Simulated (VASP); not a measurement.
# KCl (P6_3/mmc) in VASP: further runs, part 2 of 2

VASP 6.6.1. The steps go on from the part before.

**3. Single point, r2SCAN**

This run uses another cell than the first one, of 31.14 Å³/atom.

POSCAR reads:

```
KCl
1.0
    4.3400777506      0.0000000000      0.0000000000
   -2.1700388753      3.7586175864      0.0000000000
    0.0000000000      0.0000000000      7.6359720758
K Cl
2 2
Direct
    0.0000000000      0.0000000000      0.0000000000
    0.0000000000      0.0000000000      0.5000000000
    0.3333333333      0.6666666667      0.2500000000
    0.6666666667      0.3333333333      0.7500000000
```

INCAR.step1 reads:

```
SYSTEM = KCl
PREC = Accurate ; ENCUT = 520
ISMEAR = 0 ; SIGMA = 0.01
LREAL = .FALSE. ; LASPH = .TRUE.
NELM = 80 ; NBANDS = 24
GGA = PE ; ALGO = Normal
EDIFF = 1E-4 ; LWAVE = .TRUE.
LCHARG = .FALSE.
```

INCAR.step2 reads:

```
SYSTEM = KCl
PREC = Accurate ; ENCUT = 520
EDIFF = 1E-7 ; ISMEAR = 0
SIGMA = 0.01 ; LREAL = .FALSE.
LASPH = .TRUE. ; NELM = 80
ALGO = Normal ; ISIF = 2
LWAVE = .FALSE. ; LCHARG = .TRUE.
METAGGA = R2SCAN ; LMIXTAU = .TRUE.
LELF = .TRUE. ; LVHAR = .TRUE.
NBANDS = 24 ; ISTART = 1
```

KPOINTS reads:

```
Automatic mesh
0
G
  12 12 4
  0 0 0
```

Potentials or basis: VASP PAW PBE potentials, release 64 (K_sv, Cl).

Run with:

```sh
cat potpaw_PBE.64/K_sv/POTCAR potpaw_PBE.64/Cl/POTCAR > POTCAR
cp INCAR.step1 INCAR
mpirun -np 1 vasp_std > vasp.out
cp INCAR.step2 INCAR
mpirun -np 1 vasp_std > vasp.out
```

OUTCAR:

```text
SYSTEM = KCl
   PREC = Accurate
   ENCUT = 520
   EDIFF = 1E-7
   ISMEAR = 0
   LREAL = .FALSE.
   LASPH = .TRUE.
   NELM = 80
   ISIF = 2
   METAGGA = R2SCAN
   ISTART = 1

 ion  position               nearest neighbor table
   1  0.000  0.000  0.000-   3 3.15   4 3.15   3 3.15   4 3.15   4 3.15   3 3.15
   2  0.000  0.000  0.500-   3 3.15   4 3.15   3 3.15   4 3.15   4 3.15   3 3.15
   3  0.333  0.667  0.250-   1 3.15   2 3.15   1 3.15   2 3.15   1 3.15   2 3.15
   4  0.667  0.333  0.750-   1 3.15   2 3.15   1 3.15   2 3.15   1 3.15   2 3.15

  LATTYP: Found a hexagonal cell.
 ALAT       =     4.3400777506
 C/A-ratio  =     1.7594090509

  Lattice vectors:

 A1 = (   4.3400777506,   0.0000000000,   0.0000000000)
 A2 = (  -2.1700388753,   3.7586175864,   0.0000000000)
 A3 = (   0.0000000000,   0.0000000000,   7.6359720758)

Analysis of symmetry for initial positions (statically):
=====================================================================
 Subroutine PRICEL returns:
 Original cell was already a primitive cell.

 Routine SETGRP: Setting up the symmetry group for a
 hexagonal supercell.

 Subroutine GETGRP returns: Found 24 space group operations
[... 172 lines left out ...]

 val. band max:       -2.1878257145   @ k =   0.0000   0.0000   0.0000
 cond. band min:       3.5807969025   @ k =   0.0000   0.0000   0.0000
 fundamental gap:      5.7686226170
 Fermi energy:        -2.1282448110

 k-point     1 :       0.0000    0.0000    0.0000
  band No.  band energies     occupation
      1     -30.6366      2.00000
      2     -30.6159      2.00000
      3     -15.1410      2.00000
      4     -14.9151      2.00000
      5     -13.3281      2.00000
      6     -13.3281      2.00000
[... 637 lines left out ...]
     23       8.3925      0.00000
     24       8.9031      0.00000

 [... further k-points ...]

------------------------ aborting loop because EDIFF is reached ----------------------------------------

  FORCE on cell =-STRESS in cart. coord.  units (eV):
  Direction    XX          YY          ZZ          XY          YZ          ZX
  --------------------------------------------------------------------------------------
  -------------------------------------------------------------------------------------
  Total        0.0093203      0.0093203     -0.0065275     -0.0000000      0.0000000      0.0000000
  in kB        0.1198814      0.1198814     -0.0839595     -0.0000000      0.0000000      0.0000000
  external PRESSURE =       0.0519344 kB  Pullay stress =       0.0000000 kB

 VOLUME and BASIS-vectors are now :
 -----------------------------------------------------------------------------
  energy-cutoff  :      520.00
  volume of cell :      124.56
      direct lattice vectors                 reciprocal lattice vectors
     4.340077751  0.000000000  0.000000000     0.230410619  0.133027633  0.000000000
    -2.170038875  3.758617586  0.000000000     0.000000000  0.266055266  0.000000000
     0.000000000  0.000000000  7.635972076     0.000000000  0.000000000  0.130959096

 POSITION                                       TOTAL-FORCE (eV/Angst)
 -----------------------------------------------------------------------------------
      0.00000      0.00000      0.00000        -0.000000      0.000000     -0.000000
      0.00000      0.00000      3.81799        -0.000000      0.000000     -0.000000
     -0.00000      2.50575      1.90899         0.000000      0.000000      0.000000
      2.17004      1.25287      5.72698        -0.000000     -0.000000     -0.000000
 -----------------------------------------------------------------------------------
    total drift:                                0.000000     -0.000000      0.000000

  FREE ENERGIE OF THE ION-ELECTRON SYSTEM (eV)
  ---------------------------------------------------
  free  energy   TOTEN  =       -32.8974144382 eV

  energy  without entropy=      -32.8974144382  energy(sigma->0) =      -32.89741444
```

Wall time 16 min (1 thread of Intel Xeon 8259CL, shared host); peak memory 0.35 GiB.

Results:

| Item | Value |
| --- | --- |
| Free energy | -32.8974 eV |
| Pressure | 0.0 GPa |
| Band gap on the k mesh | 5.77 eV |

Caveat: the PAW data sets were made with another functional, which shifts forces and pressure a little.

**4. Single point, PBE**

This run uses another cell than the first one, of 31.14 Å³/atom.

INCAR reads:

```
  PREC = Accurate
  ENCUT = 500
  EDIFF = 1E-6
  ISMEAR = 0
  SIGMA = 0.01
  LREAL = F
  LASPH = T
  NELM = 120
  ALGO = Normal
  ISIF = 2
  LWAVE = F
  LCHARG = F
  GGA = PE
  NBANDS = 24
  GGA_COMPAT = F
```

KPOINTS reads:

```
regular mesh
0
Gamma
  6 6 2
```

POSCAR is that of step 3.

Run with:

```sh
cat potpaw_PBE.64/K_sv/POTCAR potpaw_PBE.64/Cl/POTCAR > POTCAR
mpirun -np 1 vasp_std > vasp.out
```

Wall time 28 s (1 thread of AMD EPYC 7R13 (Zen 3), shared host); peak memory 0.2 GiB.

It converged, with:

```
Free energy            : -13.4926 eV
Pressure               : 0.8 GPa
Band gap on the k mesh : 5.12 eV
```

Levels at points of the mesh, in eV from the valence-band top:
```tsv
k point	band 12	band 13	band 14	band 15	band 16	band 17	band 18	band 19	band 20	band 21
(0.00, 0.00, 0.00)	-0.27	-0.27	-0.15	0.00	0.00	5.12	7.34	7.57	8.59	8.64
(0.50, 0.00, 0.00)	-0.63	-0.54	-0.44	-0.34	-0.21	6.77	7.79	7.81	8.42	9.50
(0.00, 0.00, 0.50)	-0.69	-0.14	-0.14	-0.14	-0.14	6.32	6.32	7.98	7.98	9.13
(0.50, 0.00, 0.50)	-0.91	-0.42	-0.42	-0.28	-0.28	7.40	7.40	7.88	7.88	9.68
```

**5. Summary**

| task | level | potentials or basis | cell | k mesh | cutoff (eV) | smearing | gap on the mesh (eV) | pressure (GPa) |
| --- | --- | --- | --- | --- | --- | --- | --- | --- |
| relaxation of cell and atoms | LDA | VASP PAW LDA potentials, release 64 (K_sv, Cl) | relaxed from a = 4.410, b = 4.410, c = 7.734 Å, angles 90.0, 90.0, 120.0°, 4 atoms | 6 × 6 × 4 | 600 | fermi-dirac 0.02 eV | 5.01 | 0.0 |
| single point | r2SCAN | VASP PAW PBE potentials, release 64 (K_sv, Cl) | a = 4.340, b = 4.340, c = 7.636 Å, angles 90.0, 90.0, 120.0°, 4 atoms | 12 × 12 × 4 | 520 | gaussian 0.01 eV | 5.77 | 0.0 |
| single point | PBE | VASP PAW PBE potentials, release 64 (K_sv, Cl) | a = 4.340, b = 4.340, c = 7.636 Å, angles 90.0, 90.0, 120.0°, 4 atoms | 6 × 6 × 2 | 500 | gaussian 0.01 eV | 5.12 | 0.8 |

Alike in all rows: no spin polarisation.

Caveats: the PAW data sets were made with another functional, which shifts forces and pressure a little (at least some runs).

Total energies depend on the potentials used, so only differences within one code and one set of settings carry meaning.
